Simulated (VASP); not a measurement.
Input of a VASP 6.6.1 run:

The input INCAR:

```
PREC = Accurate ; ENCUT = 520
EDIFF = 1E-7 ; ISMEAR = 0
SIGMA = 0.1 ; LREAL = False
LASPH = True ; NELM = 60
ALGO = Normal ; ISIF = 2
LWAVE = False ; LCHARG = False
LDIPOL = True ; IDIPOL = 3
DIPOL = 0.5 0.5 0.322 ; GGA = PE
NBANDS = 47
```

The input KPOINTS:

```
Automatic mesh
0
Gamma
  6 6 1
```

POSCAR

```
Ti3H
1.0
    4.6037402166      0.0000000000      0.0000000000
   -2.3018701083      3.9869559800      0.0000000000
    0.0000000000      0.0000000000     22.4968207969
Ti H
6 2
Direct
    0.6666666667      0.3333333333      0.1778029010
    0.3333333333      0.6666666667      0.2195747826
    0.0000000000      0.0000000000      0.2613466643
    0.6666666667      0.3333333333      0.2980472831
    0.3333333333      0.6666666667      0.3304570154
    0.0000000000      0.0000000000      0.3776898467
    0.2757079166      0.7242920834      0.4545896013
    0.3909587501      0.6090412499      0.4545896013
```

Potentials or basis: VASP PAW PBE potentials, release 64 (Ti_sv, H).

Launch:

```console
$ cat potpaw_PBE.64/Ti_sv/POTCAR potpaw_PBE.64/H/POTCAR > POTCAR
$ mpirun -np 1 vasp_std > vasp.out
```

(1) What does it give for the largest force?

(2) Predict the band gap on the k mesh.

## Answers

(1) 2.420 eV/Å.

(2) zero (bands 37 and 38 overlap by 0.27 eV).

Time and hardware: the PBE single point behind this (8 atoms in its input) took 6.9 min on one MPI rank of AMD EPYC 9R45 (Zen 5). The host was shared with other jobs.
